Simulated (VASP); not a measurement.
# Ti7SiO15 (a cell with a defect) in VASP: a series of runs

The runs below take Ti7SiO15 (a cell with a defect) through single point, with PBE, LDA.

Program: VASP 6.6.1. These are calculated values, not measurements. Logs are shortened: lines on timing, memory, paths and dates and some standing lists are left out, and cuts for length are marked.

## (1) The cell of the first run

The cell holds a defect, 23 atoms: a = 6.567 Å, b = 6.567 Å, c = 5.927 Å, α = 90.00°, β = 90.00°, γ = 90.00°.

## (2) Single point, PBE

The input, INCAR:

```
ALGO = Normal ; EDIFF = 1E-6
ENCUT = 520 ; GGA = PE
GGA_COMPAT = False ; ISIF = 2
ISMEAR = -1 ; LASPH = True
LCHARG = False ; LREAL = False
LWAVE = False ; NBANDS = 106
NELECT = 176.0 ; NELM = 120
PREC = Accurate ; SIGMA = 0.01
```

The input, KPOINTS:

```
Automatic mesh
0
Gamma
  1 1 1
  0.25 0.25 0.25
```

The input, POSCAR:

```
Ti7SiO15
1.0
    4.6435389800      4.6435389800      0.0000000000
   -4.6435389800      4.6435389800      0.0000000000
    0.0000000000      0.0000000000      5.9273749100
Ti Si O
7 1 15
Direct
   -0.0108617428      0.5025032172     -0.0032030206
    0.5165076205     -0.0581130051      0.0076688295
    0.0123550705      0.0063223761      0.2577498843
   -0.0180605518      0.5068169840      0.4907232750
    0.5039066002      0.0365150079      0.5003613594
    0.0150548707      0.0029553790      0.7590283461
    0.4903942271      0.5188302490      0.7213145394
    0.4445021988      0.5368458383      0.2800983209
    0.2005572449      0.4948954379      0.2464715267
    0.6931918743      0.0067765327      0.2390529960
   -0.0005338197      0.1921475615     -0.0028138113
    0.0020197665      0.7992095031     -0.0123094306
    0.5083175157      0.6434712956      0.0320092996
    0.3148827480     -0.0030439468      0.2325544820
    0.8146388564      0.5008077002      0.2488691813
    0.2176805941      0.4907907609      0.7617988688
    0.6889003889     -0.0005621365      0.7472274181
    0.0047001529      0.1911147157      0.4948857085
    0.4891270059      0.7058759271      0.4859053072
    0.0059729076      0.8006871601      0.4959775144
    0.5009107220      0.3354437649      0.4524279501
    0.3177532505      0.0181706140      0.7533408263
    0.7972796104      0.4886347269      0.7483457585
```

Potentials or basis: VASP PAW PBE potentials, release 64 (Ti_sv, Si, O).

Run with:

```bash
cat potpaw_PBE.64/Ti_sv/POTCAR potpaw_PBE.64/Si/POTCAR potpaw_PBE.64/O/POTCAR > POTCAR
mpirun -np 1 vasp_std > vasp.out
```

OUTCAR:

```text
EDIFF = 1E-6
   ENCUT = 520
   GGA = PE
   ISIF = 2
   ISMEAR = -1
   LASPH = True
   LREAL = False
   NELECT = 176.0
   NELM = 120
   PREC = Accurate

 ion  position               nearest neighbor table
   1  0.989  0.503  0.997-  15 1.88  23 1.94  12 1.95   9 2.03  11 2.04  16 2.05
   2  0.517  0.942  0.008-  10 1.85  14 1.91  17 1.95  13 1.97  22 2.06
   3  0.012  0.006  0.258-  18 1.86  20 1.95  11 1.97  14 1.99  10 2.10  12 2.10
   4  0.982  0.507  0.491-  15 1.81  20 1.94  23 1.95   9 2.04  18 2.08  16 2.23
   5  0.504  0.037  0.500-  17 1.92  22 1.94  21 1.98  10 2.00  14 2.03  19 2.18
   6  0.015  0.003  0.759-  11 1.88  12 1.91  22 1.99  18 2.00  20 2.05  17 2.14
   7  0.490  0.519  0.721-  16 1.82  19 1.86  21 2.00  13 2.02  23 2.03   8 2.64
   8  0.445  0.537  0.280-   9 1.64  19 1.68  13 1.68  21 1.71  15 2.45   7 2.64
   9  0.201  0.495  0.246-   8 1.64   1 2.03   4 2.04
  10  0.693  0.007  0.239-   2 1.85   5 2.00   3 2.10
  11  0.999  0.192  0.997-   6 1.88   3 1.97   1 2.04
  12  0.002  0.799  0.988-   6 1.91   1 1.95   3 2.10
  13  0.508  0.643  0.032-   8 1.68   2 1.97   7 2.02
  14  0.315  0.997  0.233-   2 1.91   3 1.99   5 2.03
  15  0.815  0.501  0.249-   4 1.81   1 1.88   8 2.45
  16  0.218  0.491  0.762-   7 1.82   1 2.05   4 2.23
  17  0.689  0.999  0.747-   5 1.92   2 1.95   6 2.14
  18  0.005  0.191  0.495-   3 1.86   6 2.00   4 2.08
  19  0.489  0.706  0.486-   8 1.68   7 1.86   5 2.18
  20  0.006  0.801  0.496-   4 1.94   3 1.95   6 2.05
  21  0.501  0.335  0.452-   8 1.71   5 1.98   7 2.00
  22  0.318  0.018  0.753-   5 1.94   6 1.99   2 2.06
  23  0.797  0.489  0.748-   1 1.94   4 1.95   7 2.03

  LATTYP: Found a simple tetragonal cell.
 ALAT       =     6.5669558029
 C/A-ratio  =     0.9026061828

  Lattice vectors:

 A1 = (   4.6435389800,   4.6435389800,   0.0000000000)
 A2 = (  -4.6435389800,   4.6435389800,   0.0000000000)
 A3 = (   0.0000000000,   0.0000000000,   5.9273749100)

Analysis of symmetry for initial positions (statically):
=====================================================================
 Subroutine PRICEL returns:
 Original cell was already a primitive cell.

 Routine SETGRP: Setting up the symmetry group for a
 simple tetragonal supercell.

 Subroutine GETGRP returns: Found  1 space group operations
 (whereof  1 operations were pure point group operations)
 out of a pool of 16 trial point group operations.

The static configuration has the point symmetry C_1 .

[... 135 lines left out ...]
   EDIFFG = 0.1E-04   stopping-criterion for IOM
   NSW    =      0    number of steps for IOM
   IBRION =     -1    ionic relax: 0-MD 1-quasi-New 2-CG
   NFREE  =      0    steps in history (QN), initial steepest desc. (CG)
   ISIF   =      2    stress and relaxation
   ISYM   =      2    0-nonsym 1-usesym 2-fastsym
   POTIM  = 0.5000    time-step for ionic-motion
   TEBEG  =    0.0;   TEEND  =   0.0 temperature during run
   PSTRESS=    0.0 pullay stress
   NELECT =     176.0000    total number of electrons
   NUPDOWN=      -1.0000    fix difference up-down
   EMIN   =  10.00;   EMAX   =-10.00  energy-range for DOS
   EFERMI =   0.00;   METHOD = LEGACY
   ISMEAR =    -1;   SIGMA  =   0.01  broadening in eV -4-tet -1-fermi 0-gaus
   EFERMI_NEDOS =   21; number of points for ismear=-14 and -15
   IALGO  =     38    algorithm
   IMIX   =      4    mixing-type and parameters
     AMIX     =   0.40;   BMIX     =  1.00
     AMIX_MAG =   1.60;   BMIX_MAG =  1.00
  volume/ion in A,a.u.               =      11.11        75.00
  Fermi-wavevector in a.u.,A,eV,Ry     =   1.445602  2.731792 28.432996  2.089766
  Thomas-Fermi vector in A             =   2.563766
   LORBIT       =      0    0 simple, 1 ext, 2 COOP (PROOUT), +10 PAW based schemes
   GGA     = PE    functional components
   LHFCALC =     F    Hartree Fock is set to
   AEXX    =    0.0000 exact exchange contribution
   IVDW    =     0    specifies the selected vdW correction
   LEPSILON=     F    determine dielectric tensor
   LRPA    =     F    only Hartree local field effects (RPA)
 non-spin polarized calculation
  energy-cutoff  :      520.00
  volume of cell :      255.62
 maximum number of plane-waves:      6869
 NGX is ok and might be reduce to    50
   NGX = 25   NGY = 25   NGZ = 23

 number of electron     176.0000004 magnetization

 Free energy of the ion-electron system (eV)
  ---------------------------------------------------
  ext. energy  EPLUGINS =         0.00000000
  ---------------------------------------------------
  free energy    TOTEN  =      -213.50264283 eV

  energy without entropy =     -213.50264283  energy(sigma->0) =     -213.50264283

 E-fermi :   4.2674     XC(G=0): -10.8236

 val. band max:        3.8468755383   @ k =  -0.2500   0.2500   0.2500
 cond. band min:       6.0033955290   @ k =  -0.2500   0.2500   0.2500
 fundamental gap:      2.1565199907
 Fermi energy:         4.2674010905

 k-point     1 :       0.2500    0.2500    0.2500
  band No.  band energies     occupation
      1     -53.0504      2.00000
      2     -52.9281      2.00000
      3     -52.7321      2.00000
      4     -52.4506      2.00000
      5     -52.3741      2.00000
      6     -52.3693      2.00000
[... 401 lines left out ...]
     99       7.3090      0.00000
    100       7.3726      0.00000
 [bands above 100 left out]

------------------------ aborting loop because EDIFF is reached ----------------------------------------

  FORCE on cell =-STRESS in cart. coord.  units (eV):
  Direction    XX          YY          ZZ          XY          YZ          ZX
  --------------------------------------------------------------------------------------
  -------------------------------------------------------------------------------------
  Total      -21.4654998    -22.1111906    -20.2598798     -0.8992824      2.7839808     -1.8373335
  in kB     -134.5429679   -138.5900736   -126.9862982     -5.6365854     17.4496306    -11.5161679
  external PRESSURE =    -133.3731132 kB  Pullay stress =       0.0000000 kB

 VOLUME and BASIS-vectors are now :
 -----------------------------------------------------------------------------
  energy-cutoff  :      520.00
  volume of cell :      255.62
      direct lattice vectors                 reciprocal lattice vectors
     4.643538980  4.643538980  0.000000000     0.107676495  0.107676495  0.000000000
    -4.643538980  4.643538980  0.000000000    -0.107676495  0.107676495  0.000000000
     0.000000000  0.000000000  5.927374910     0.000000000  0.000000000  0.168708748

 POSITION                                       TOTAL-FORCE (eV/Angst)
 -----------------------------------------------------------------------------------
      2.25971      6.92650      5.90839         0.055841     -0.021729     -0.034973
     -1.97527      6.77211      0.04546        -0.073761     -0.042966     -0.104436
      0.02801      0.08673      1.52778        -0.018840     -0.140123     -0.147243
      2.20625      6.91310      2.90870         0.134674     -0.024414      0.137866
      2.17035      2.50947      2.96583        -0.065540     -0.062960     -0.091734
      0.05618      0.08363      4.49905        -0.028164     -0.109122     -0.174269
[... 15 lines left out ...]
      1.39112      1.55988      4.46533         0.137957     -0.022499      0.063073
      1.43320      5.97119      4.43573        -0.050032      0.067763      0.009298
 -----------------------------------------------------------------------------------
    total drift:                                0.000900      0.000326     -0.001443

  FREE ENERGIE OF THE ION-ELECTRON SYSTEM (eV)
  ---------------------------------------------------
  free  energy   TOTEN  =      -213.5026428309 eV

  energy  without entropy=     -213.5026428309  energy(sigma->0) =     -213.50264283
```

stdout:

```text
POSCAR found type information on POSCAR TiSiO
 POSCAR found :  3 types and      23 ions
 scaLAPACK will be used
 -----------------------------------------------------------------------------
|                                                                             |
|                                                                             |
|     You have a (more or less) 'large supercell' and for larger cells it     |
|     might be more efficient to use real-space projection operators.         |
|     Therefore, try LREAL= Auto in the INCAR file.                           |
|     Mind: For very accurate calculation, you might also keep the            |
|     reciprocal projection scheme (i.e. LREAL=.FALSE.).                      |
|                                                                             |
 -----------------------------------------------------------------------------

 LDA part: xc-table for (Slater+PW92), standard interpolation
 POSCAR, INCAR and KPOINTS ok, starting setup
 FFT: planning ... GRIDC
 FFT: planning ... GRID_SOFT
 FFT: planning ... GRID
 WAVECAR not read
 entering main loop
 the old and the new charge density differ
 old charge density:   178.00000 new  176.00000
    0.579E+01
```

Run time: 3.8 min. Hardware: 1 thread of Intel Xeon 8481C, shared host; peak memory 0.37 GiB.

What came out:

```
Free energy   : -213.5026 eV
Largest force : 0.223 eV/Å
```

Forces in eV/Å, atoms in the order of the input:
```
Ti   0.056 -0.022 -0.035
Ti  -0.074 -0.043 -0.104
Ti  -0.019 -0.140 -0.147
Ti   0.135 -0.024  0.138
Ti  -0.066 -0.063 -0.092
Ti  -0.028 -0.109 -0.174
Ti   0.040  0.103  0.136
Si   0.060  0.011  0.012
O   -0.125  0.053 -0.061
O    0.119  0.030  0.017
O    0.003  0.033  0.058
O    0.003  0.028  0.112
O    0.051 -0.048 -0.002
O   -0.081  0.126  0.095
O   -0.021 -0.149 -0.090
O   -0.026 -0.150 -0.163
O    0.002  0.148  0.067
O   -0.096  0.121  0.074
O   -0.098  0.072 -0.015
O   -0.004  0.054  0.093
O    0.082 -0.075  0.010
O    0.138 -0.022  0.063
O   -0.050  0.068  0.009
```

Levels at points of the mesh, in eV from the Fermi level:
| k point | band 86 | band 87 | band 88 | band 89 | band 90 | band 91 |
| --- | --- | --- | --- | --- | --- | --- |
| (0.25, 0.25, 0.25) | -0.87 | -0.80 | -0.47 | 1.76 | 2.22 | 2.36 |

Caveat: the cell carries a net charge on a neutralising background, which shifts energy and pressure; the cell is charged against a uniform background, so pressure and absolute levels hang on convention.

## (3) Single point, LDA

The input, INCAR:

```
SYSTEM = Ti7SiO15
PREC = Accurate
ENCUT = 520
EDIFF = 1E-6
ISMEAR = -1
SIGMA = 0.01
LREAL = .FALSE.
LASPH = .TRUE.
NELM = 120
ALGO = Normal
ISIF = 2
LWAVE = .FALSE.
LCHARG = .TRUE.
LELF = .TRUE.
LVHAR = .TRUE.
NBANDS = 106
GGA_COMPAT = .FALSE.
```

KPOINTS is that of step 2.

The input, POSCAR:

```
Ti7SiO15
1.0
    4.6435389800      4.6435389800      0.0000000000
   -4.6435389800      4.6435389800      0.0000000000
    0.0000000000      0.0000000000      5.9273749100
Ti Si O
7 1 15
Direct
   -0.0031681500      0.4940361700     -0.0009314800
    0.5069348900      0.0733754800     -0.0285147700
   -0.0060026900     -0.0053438900      0.2391770900
   -0.0131595900      0.4892341900      0.4982161000
    0.4941744500     -0.0273882500      0.4744411800
    0.0012185700     -0.0094158800      0.7402479800
    0.4960406500      0.4665514000      0.7470559800
    0.4461478500      0.4718840900      0.2977931400
    0.2017852600      0.5112031300      0.2568497400
    0.6973866700      0.0031272600      0.2379094200
    0.0073887900      0.1994107100      0.0023014200
    0.0018448400      0.8070910800      0.0030841700
    0.5074030900      0.3700374300      0.0521511600
    0.3129975200      0.0004256700      0.2390731200
    0.8224166600      0.4964933800      0.2550008600
    0.2103953700      0.5063106000      0.7672027800
    0.7015875400      0.0032212300      0.7522490900
    0.0098750100      0.2007685600      0.5090576600
    0.5063623800      0.6689348200      0.4606110100
    0.0009281100      0.8074432100      0.5000171900
    0.4881699600      0.2922283800      0.4847924600
    0.3158984500     -0.0160205500      0.7488171100
    0.8021840700      0.5081303700      0.7583800300
```

Potentials or basis: VASP PAW LDA potentials, release 64 (Ti_sv, Si, O).

Run with:

```bash
cat potpaw_LDA.64/Ti_sv/POTCAR potpaw_LDA.64/Si/POTCAR potpaw_LDA.64/O/POTCAR > POTCAR
mpirun -np 1 vasp_std > vasp.out
```

OUTCAR:

```text
SYSTEM = Ti7SiO15
   PREC = Accurate
   ENCUT = 520
   EDIFF = 1E-6
   ISMEAR = -1
   LREAL = .FALSE.
   LASPH = .TRUE.
   NELM = 120
   ISIF = 2

 ion  position               nearest neighbor table
   1  0.997  0.494  0.999-  15 1.90  23 1.92  11 1.94  16 1.97   9 2.04  12 2.06
   2  0.507  0.073  0.971-  17 1.88  22 1.91  13 2.01  10 2.07  14 2.09   7 2.91
   3  0.994  0.995  0.239-  12 1.86  11 1.95  10 1.95  20 1.98  14 2.10  18 2.10
   4  0.987  0.489  0.498-  15 1.80  18 1.90  23 1.97   9 2.01  20 2.09  16 2.17
   5  0.494  0.973  0.474-  14 1.84  10 1.95  19 2.00  22 2.01  21 2.10  17 2.15
   6  0.001  0.991  0.740-  20 1.86  18 1.95  12 1.97  17 1.97  22 2.07  11 2.07
   7  0.496  0.467  0.747-  16 1.90  13 1.92  21 1.93  23 2.03  19 2.16   8 2.68   2 2.91
   8  0.446  0.472  0.298-  21 1.64   9 1.64  13 1.65  19 1.66  15 2.49   7 2.68
   9  0.202  0.511  0.257-   8 1.64   4 2.01   1 2.04
  10  0.697  0.003  0.238-   5 1.95   3 1.95   2 2.07
  11  0.007  0.199  0.002-   1 1.94   3 1.95   6 2.07
  12  0.002  0.807  0.003-   3 1.86   6 1.97   1 2.06
  13  0.507  0.370  0.052-   8 1.65   7 1.92   2 2.01
  14  0.313  0.000  0.239-   5 1.84   2 2.09   3 2.10
  15  0.822  0.496  0.255-   4 1.80   1 1.90   8 2.49
  16  0.210  0.506  0.767-   7 1.90   1 1.97   4 2.17
[... 224 lines left out ...]
      3     -51.8358      2.00000
      4     -51.8215      2.00000
      5     -51.7750      2.00000
      6     -51.2966      2.00000
[... 405 lines left out ...]
    100       7.2978      0.00000
    101       7.3738      0.00000
 [bands above 101 left out]

------------------------ aborting loop because EDIFF is reached ----------------------------------------

  FORCE on cell =-STRESS in cart. coord.  units (eV):
  Direction    XX          YY          ZZ          XY          YZ          ZX
  --------------------------------------------------------------------------------------
  -------------------------------------------------------------------------------------
  Total      -15.1873060    -14.8085631    -13.9053232      0.2101545      0.3018330      0.2163655
  in kB      -95.1920637    -92.8181520    -87.1567619      1.3172213      1.8918498      1.3561506
  external PRESSURE =     -91.7223259 kB  Pullay stress =       0.0000000 kB

 VOLUME and BASIS-vectors are now :
 -----------------------------------------------------------------------------
  energy-cutoff  :      520.00
  volume of cell :      255.62
      direct lattice vectors                 reciprocal lattice vectors
     4.643538980  4.643538980  0.000000000     0.107676495  0.107676495  0.000000000
    -4.643538980  4.643538980  0.000000000    -0.107676495  0.107676495  0.000000000
     0.000000000  0.000000000  5.927374910     0.000000000  0.000000000  0.168708748

 POSITION                                       TOTAL-FORCE (eV/Angst)
 -----------------------------------------------------------------------------------
      2.33475      6.92290      5.92185         0.010026      0.085461      0.194626
      2.01325      2.69469      5.75836        -0.079919     -0.066150      0.130214
     -0.00306      9.23439      1.41769        -0.006086      0.092186      0.149203
      2.31065      6.85421      2.95311        -0.104101      0.157458      0.089441
     -2.22164      6.81108      2.81219         0.014023     -0.009405     -0.116425
     -4.59416      4.60547      4.38773         0.075775      0.143788      0.170690
[... 15 lines left out ...]
     -3.10226      6.03603      4.43852        -0.061870      0.301148      0.027367
      1.36545      6.08450      4.49520         0.169826     -0.098374     -0.046802
 -----------------------------------------------------------------------------------
    total drift:                               -0.000086      0.000536     -0.000661

  FREE ENERGIE OF THE ION-ELECTRON SYSTEM (eV)
  ---------------------------------------------------
  free  energy   TOTEN  =      -219.7203911830 eV

  energy  without entropy=     -219.7203696677  energy(sigma->0) =     -219.72038043
```

Wall time 4 min (1 thread of Intel Xeon (Emerald Rapids), shared host); peak memory 0.31 GiB.

Results:

* Free energy: -219.7204 eV
* Pressure: -9.2 GPa
* Largest force: 0.309 eV/Å
* Band gap on the k mesh: 0.18 eV

Forces in eV/Å, atoms in the order of the input:
```
Ti   0.010  0.085  0.195
Ti  -0.080 -0.066  0.130
Ti  -0.006  0.092  0.149
Ti  -0.104  0.157  0.089
Ti   0.014 -0.009 -0.116
Ti   0.076  0.144  0.171
Ti   0.062  0.020 -0.071
Si  -0.006 -0.016  0.134
O    0.087 -0.262  0.050
O   -0.124  0.020 -0.012
O    0.048 -0.092 -0.089
O   -0.067  0.031 -0.123
O    0.091 -0.141 -0.206
O    0.032  0.015 -0.107
O    0.128  0.224 -0.024
O   -0.006 -0.068 -0.112
O   -0.211 -0.073 -0.105
O    0.041 -0.229 -0.097
O   -0.046 -0.101  0.140
O   -0.071  0.055 -0.094
O    0.024  0.011  0.117
O   -0.062  0.301  0.027
O    0.170 -0.098 -0.047
```

Stress tensor (GPa, compression positive):
```
-9.52  0.13  0.14
 0.13 -9.28  0.19
 0.14  0.19 -8.72
```

(Part 1 of 2 ends here.)
